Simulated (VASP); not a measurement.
# Cu (P1) in VASP: single point with PBE

Aim: the single point of Cu with PBE.

All numbers are computed with VASP 6.6.1; they aren't measurements. Logs are shortened: lines on timing, memory, paths and dates and some standing lists are left out, and cuts for length are marked.

### 1 The cell of the first run

The typed cell holds 7 atoms: a = 5.112 Å, b = 5.112 Å, c = 5.112 Å, α = 60.00°, β = 60.00°, γ = 60.00°.

### 2 Single point, PBE

File INCAR:

```
SYSTEM = Cu
  PREC = Accurate
  ENCUT = 520
  EDIFF = 1E-6
  ISMEAR = 0
  SIGMA = 0.1
  LREAL = .FALSE.
  LASPH = .TRUE.
  NELM = 120
  ALGO = Normal
  ISIF = 2
  LWAVE = .FALSE.
  LCHARG = .FALSE.
  GGA = PE
  NBANDS = 48
  GGA_COMPAT = .FALSE.
```

File KPOINTS:

```
Automatic mesh
0
G
  2 2 2
  0 0 0
```

File POSCAR:

```
Cu
1.0
    0.0000000000      3.6150000000      3.6150000000
    3.6150000000      0.0000000000      3.6150000000
    3.6150000000      3.6150000000      0.0000000000
Cu
7
Direct
   -0.0353586445      0.0353611342      0.3442695712
    0.0364901798      0.5738650069     -0.0529457815
   -0.0012210235      0.4831289073      0.4994677732
    0.5167856155      0.0013089903     -0.0186915629
    0.4263757953     -0.0366275242      0.5572076072
    0.5476279391      0.4522821577      0.0181585062
    0.5093001383      0.4906813278      0.4858672199
```

Potentials or basis: VASP PAW PBE potentials, release 64 (Cu).

Launch:

```bash
> cat potpaw_PBE.64/Cu/POTCAR > POTCAR
> mpirun -np 1 vasp_std > vasp.out
```

OUTCAR:

```text
SYSTEM = Cu
   PREC = Accurate
   ENCUT = 520
   EDIFF = 1E-6
   ISMEAR = 0
   LREAL = .FALSE.
   LASPH = .TRUE.
   NELM = 120
   ISIF = 2
   GGA = PE

 ion  position               nearest neighbor table
   1  0.965  0.035  0.344-   7 2.44   4 2.46   3 2.46   5 2.55   2 2.55   6 2.71
   2  0.036  0.574  0.947-   7 2.42   4 2.44   6 2.54   3 2.54   1 2.55   3 2.66   6 2.68   4 2.71
                             7 2.75
   3  0.999  0.483  0.499-   5 2.45   1 2.46   6 2.49   7 2.52   2 2.54   7 2.60   6 2.64   2 2.66
                             5 2.71
   4  0.517  0.001  0.981-   2 2.44   1 2.46   6 2.49   7 2.52   5 2.54   7 2.60   6 2.65   5 2.66
                             2 2.71
   5  0.426  0.963  0.557-   7 2.42   3 2.45   6 2.54   4 2.54   1 2.55   4 2.66   6 2.68   3 2.71
                             7 2.75
   6  0.548  0.452  0.018-   7 2.40   4 2.49   3 2.49   2 2.54   5 2.54   3 2.64   4 2.65   5 2.68
                             2 2.68   1 2.71   7 2.73
   7  0.509  0.491  0.486-   6 2.40   5 2.42   2 2.42   1 2.44   4 2.52   3 2.52   3 2.60   4 2.60
                             6 2.73   2 2.75   5 2.75

  LATTYP: Found a face centered cubic cell.
 ALAT       =     7.2300000000

  Lattice vectors:

 A1 = (   0.0000000000,   3.6150000000,   3.6150000000)
 A2 = (   3.6150000000,   0.0000000000,   3.6150000000)
 A3 = (   3.6150000000,   3.6150000000,   0.0000000000)

Analysis of symmetry for initial positions (statically):
=====================================================================
 Subroutine PRICEL returns:
 Original cell was already a primitive cell.

 Routine SETGRP: Setting up the symmetry group for a
 face centered cubic supercell.

 Subroutine GETGRP returns: Found  1 space group operations
 (whereof  1 operations were pure point group operations)
 out of a pool of 48 trial point group operations.

The static configuration has the point symmetry C_1 .

Analysis of symmetry for dynamics (positions and initial velocities):
=====================================================================
 Subroutine PRICEL returns:
 Original cell was already a primitive cell.

 Routine SETGRP: Setting up the symmetry group for a
 face centered cubic supercell.

 Subroutine GETGRP returns: Found  1 space group operations
 (whereof  1 operations were pure point group operations)
 out of a pool of 48 trial point group operations.

The dynamic configuration has the point symmetry C_1 .

 Subroutine INISYM returns: Found  1 space group operations
 (whereof  1 operations are pure point group operations),
 and found     1 'primitive' translations

----------------------------------------------------------------------------------------

                                     Primitive cell

  volume of cell :      94.4833

  direct lattice vectors                    reciprocal lattice vectors
     0.000000000  3.615000000  3.615000000    -0.138312586  0.138312586  0.138312586
     3.615000000  0.000000000  3.615000000     0.138312586 -0.138312586  0.138312586
     3.615000000  3.615000000  0.000000000     0.138312586  0.138312586 -0.138312586

  length of vectors
     5.112382028  5.112382028  5.112382028     0.239564427  0.239564427  0.239564427

  position of ions in fractional coordinates (direct lattice)
     0.964641355  0.035361134  0.344269571
     0.036490180  0.573865007  0.947054218
     0.998778976  0.483128907  0.499467773
     0.516785615  0.001308990  0.981308437
     0.426375795  0.963372476  0.557207607
     0.547627939  0.452282158  0.018158506
     0.509300138  0.490681328  0.485867220

  ion indices of the primitive-cell ions
   primitive index   ion index
                 1           1
                 2           2
                 3           3
                 4           4
                 5           5
                 6           6
                 7           7

----------------------------------------------------------------------------------------

 KPOINTS: Automatic mesh

Automatic generation of k-mesh.
 Grid dimensions read from file:
 generate k-points for:    2    2    2

 Generating k-lattice:

  Cartesian coordinates                     Fractional coordinates (reciprocal lattice)
    -0.069156293  0.069156293  0.069156293     0.500000000  0.000000000  0.000000000
     0.069156293 -0.069156293  0.069156293     0.000000000  0.500000000  0.000000000
     0.069156293  0.069156293 -0.069156293     0.000000000  0.000000000  0.500000000

  Length of vectors
     0.119782214  0.119782214  0.119782214

  Shift w.r.t. Gamma in fractional coordinates (k-lattice)
     0.000000000  0.000000000  0.000000000

 Subroutine IBZKPT returns following result:
 ===========================================

 Found      8 irreducible k-points:

 Following reciprocal coordinates:
            Coordinates               Weight
  0.000000  0.000000  0.000000      1.000000
  0.500000  0.000000  0.000000      1.000000
  0.000000  0.500000  0.000000      1.000000
  0.000000  0.000000  0.500000      1.000000
  0.500000  0.500000  0.500000      1.000000
  0.500000  0.500000  0.000000      1.000000
  0.000000  0.500000  0.500000      1.000000
  0.500000  0.000000  0.500000      1.000000
   k-points           NKPTS =      8   k-points in BZ     NKDIM =      8   number of bands    NBANDS=     48
   number of dos      NEDOS =    301   number of ions     NIONS =      7
   total plane-waves  NPLWV =  64000
   dimension x,y,z NGX =    40 NGY =   40 NGZ =   40
   dimension x,y,z NGXF=    80 NGYF=   80 NGZF=   80
   ions per type =               7
   NGX,Y,Z   is equivalent  to a cutoff of  13.01, 13.01, 13.01 a.u.
   NGXF,Y,Z  is equivalent  to a cutoff of  26.01, 26.01, 26.01 a.u.
 SYSTEM =  Cu
   PREC   = accura    normal or accurate (medium, high low for compatibility)
   ISTART =      0    job   : 0-new  1-cont  2-samecut
   ICHARG =      2    charge: 1-file 2-atom 10-const
   ISPIN  =      1    spin polarized calculation?
   LNONCOLLINEAR =      F non collinear calculations
   LSORBIT =      F    spin-orbit coupling
   LASPH  =      T    aspherical Exc in radial PAW
   ENCUT  =  520.0 eV  38.22 Ry    6.18 a.u.   9.51  9.51  9.51*2*pi/ulx,y,z
   NELM   =    120;   NELMIN=  2; NELMDL= -5     # of ELM steps
   EDIFF  = 0.1E-05   stopping-criterion for ELM
   LREAL  =      F    real-space projection
   EDIFFG = 0.1E-04   stopping-criterion for IOM
   NSW    =      0    number of steps for IOM
   IBRION =     -1    ionic relax: 0-MD 1-quasi-New 2-CG
   NFREE  =      0    steps in history (QN), initial steepest desc. (CG)
   ISIF   =      2    stress and relaxation
   ISYM   =      2    0-nonsym 1-usesym 2-fastsym
   POTIM  = 0.5000    time-step for ionic-motion
   TEBEG  =    0.0;   TEEND  =   0.0 temperature during run
   PSTRESS=    0.0 pullay stress
   NELECT =      77.0000    total number of electrons
   NUPDOWN=      -1.0000    fix difference up-down
   EMIN   =  10.00;   EMAX   =-10.00  energy-range for DOS
   EFERMI =   0.00;   METHOD = LEGACY
   ISMEAR =     0;   SIGMA  =   0.10  broadening in eV -4-tet -1-fermi 0-gaus
   EFERMI_NEDOS =   21; number of points for ismear=-14 and -15
   IALGO  =     38    algorithm
   IMIX   =      4    mixing-type and parameters
     AMIX     =   0.40;   BMIX     =  1.00
     AMIX_MAG =   1.60;   BMIX_MAG =  1.00
  volume/ion in A,a.u.               =      13.50        91.09
  Fermi-wavevector in a.u.,A,eV,Ry     =   1.529162  2.889697 31.814990  2.338336
  Thomas-Fermi vector in A             =   2.636821
   LORBIT       =      0    0 simple, 1 ext, 2 COOP (PROOUT), +10 PAW based schemes
   GGA     = PE    functional components
   LHFCALC =     F    Hartree Fock is set to
   AEXX    =    0.0000 exact exchange contribution
   IVDW    =     0    specifies the selected vdW correction
   LEPSILON=     F    determine dielectric tensor
   LRPA    =     F    only Hartree local field effects (RPA)
 non-spin polarized calculation
 Gauss-broadening in eV      SIGMA  =   0.10
  energy-cutoff  :      520.00
  volume of cell :       94.48
 maximum number of plane-waves:      2637
 NGX is ok and might be reduce to    40

 number of electron      77.0000007 magnetization

 Free energy of the ion-electron system (eV)
  ---------------------------------------------------
  ext. energy  EPLUGINS =         0.00000000
  ---------------------------------------------------
  free energy    TOTEN  =       -23.63773410 eV

  energy without entropy =      -23.62001782  energy(sigma->0) =      -23.62887596

 E-fermi :   6.2509     XC(G=0): -11.8970

 val. band max:        6.2438863913   @ k =   0.5000   0.5000   0.0000
 cond. band min:       6.5287042371   @ k =   0.0000   0.5000   0.0000
 fundamental gap:      0.2848178459
 Fermi energy:         6.2509240604

 k-point     1 :       0.0000    0.0000    0.0000
  band No.  band energies     occupation
      1      -2.4469      2.00000
      2       1.4844      2.00000
      3       1.5019      2.00000
      4       1.6067      2.00000
      5       1.7032      2.00000
      6       1.8967      2.00000
[... 40 lines left out ...]
     47      10.3520      0.00000
     48      12.5902      0.00000

 k-point     2 :       0.5000    0.0000    0.0000
  band No.  band energies     occupation
      1      -0.7004      2.00000
      2       0.0564      2.00000
      3       1.7227      2.00000
      4       1.8156      2.00000
      5       1.9133      2.00000
      6       2.2843      2.00000
[... 40 lines left out ...]
     47      13.7943      0.00000
     48      14.1800      0.00000

 k-point     3 :       0.0000    0.5000    0.0000
  band No.  band energies     occupation
      1      -0.7000      2.00000
      2       0.0558      2.00000
      3       1.7232      2.00000
      4       1.8163      2.00000
      5       1.9134      2.00000
      6       2.2843      2.00000
[... 244 lines left out ...]
     47      14.2168      0.00000
     48      14.8793      0.00000

 k-point     8 :       0.5000    0.0000    0.5000
  band No.  band energies     occupation
      1       0.1623      2.00000
      2       0.2805      2.00000
      3       1.6793      2.00000
      4       1.7019      2.00000
      5       2.1446      2.00000
      6       2.1826      2.00000
[... 40 lines left out ...]
     47      14.7714      0.00000
     48      15.0643      0.00000

------------------------ aborting loop because EDIFF is reached ----------------------------------------

  FORCE on cell =-STRESS in cart. coord.  units (eV):
  Direction    XX          YY          ZZ          XY          YZ          ZX
  --------------------------------------------------------------------------------------
  -------------------------------------------------------------------------------------
  Total       -0.3376837     -2.9216299     -1.8657835     -1.6609505      0.0036402     -0.0019476
  in kB       -5.7261910    -49.5428383    -31.6385766    -28.1651699      0.0617283     -0.0330257
  external PRESSURE =     -28.9692020 kB  Pullay stress =       0.0000000 kB

 VOLUME and BASIS-vectors are now :
 -----------------------------------------------------------------------------
  energy-cutoff  :      520.00
  volume of cell :       94.48
      direct lattice vectors                 reciprocal lattice vectors
     0.000000000  3.615000000  3.615000000    -0.138312586  0.138312586  0.138312586
     3.615000000  0.000000000  3.615000000     0.138312586 -0.138312586  0.138312586
     3.615000000  3.615000000  0.000000000     0.138312586  0.138312586 -0.138312586

 POSITION                                       TOTAL-FORCE (eV/Angst)
 -----------------------------------------------------------------------------------
      1.37237      4.73171      3.61501         0.182967      0.221711      0.000544
      5.49812      3.55551      2.20643        -0.015674     -0.038087     -0.003126
      3.55209      5.41616      5.35710        -0.047582     -0.055057     -0.027272
      3.55216      5.41561      1.87291        -0.048804     -0.056086      0.024948
      5.49690      3.55565      5.02394        -0.011597     -0.037875      0.003465
      1.70064      2.04532      3.61467        -0.086342      0.048922      0.001789
      3.53022      3.59753      3.61493         0.027032     -0.083528     -0.000349
 -----------------------------------------------------------------------------------
    total drift:                               -0.000131     -0.000410      0.000017

  FREE ENERGIE OF THE ION-ELECTRON SYSTEM (eV)
  ---------------------------------------------------
  free  energy   TOTEN  =       -23.6377341033 eV

  energy  without entropy=      -23.6200178191  energy(sigma->0) =      -23.62887596
```

It took 39 s on 1 thread of Intel Xeon 8481C, shared host; peak memory 0.23 GiB.

Results:

```yaml
Free_energy: -23.6377 eV
Pressure: -2.9 GPa
Largest_force: 0.287 eV/Å
Band_gap_on_the_k_mesh: zero (an odd number of electrons rules out a gap without spin polarisation)
```

Forces on the atoms (eV/Å):
```
Cu   0.183  0.222  0.001
Cu  -0.016 -0.038 -0.003
Cu  -0.048 -0.055 -0.027
Cu  -0.049 -0.056  0.025
Cu  -0.012 -0.038  0.003
Cu  -0.086  0.049  0.002
Cu   0.027 -0.084  0.000
```

Stress tensor (GPa, compression positive):
```
-0.57 -2.82  0.00
-2.82 -4.95  0.01
 0.00  0.01 -3.16
```

Caveat: the k points lie up to 0.75 Å⁻¹ apart, too coarse for converged energies and pressures of a metal.

The gap in the log of VASP goes by the Fermi energy; the results here count the filled bands.